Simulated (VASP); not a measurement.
Here is a VASP 6.6.1 calculation.

The input INCAR:

```
SYSTEM = BP
PREC = Accurate
ENCUT = 520
EDIFF = 1E-6
ISMEAR = -1
SIGMA = 0.05
LREAL = .FALSE.
LASPH = .TRUE.
NELM = 60
ALGO = Normal
ISIF = 2
LWAVE = .FALSE.
LCHARG = .TRUE.
GGA = PS
LELF = .TRUE.
LVHAR = .TRUE.
NBANDS = 11
```

KPOINTS

```
Automatic mesh
0
G
  10 10 10
  0 0 0
```

File POSCAR:

```
BP
1.0
    0.0000000000      2.2690000000      2.2690000000
    2.2690000000      0.0000000000      2.2690000000
    2.2690000000      2.2690000000      0.0000000000
P B
1 1
Direct
    0.7546500000      0.7555510000      0.7433890000
   -0.0097010000      0.0090470000     -0.0024710000
```

Potentials or basis: VASP PAW PBE potentials, release 64 (P, B).

Run with:

```console
$ cat potpaw_PBE.64/P/POTCAR potpaw_PBE.64/B/POTCAR > POTCAR
$ mpirun -np 1 vasp_std > vasp.out
```

(1) Predict the pressure.

(2) What does it give for the largest force?

Answers

(1) -1.7 GPa.

(2) 0.675 eV/Å.

Caveat: the cell differs from its parent crystal (atoms moved at random); the PAW data sets were made with another functional, which shifts forces and pressure a little.

Run time: the PBEsol single point behind this (2 atoms in its input) needed 66 s of wall time on one MPI rank of AMD EPYC 7R13 (Zen 3). The host was shared with other jobs, which can slow a run.
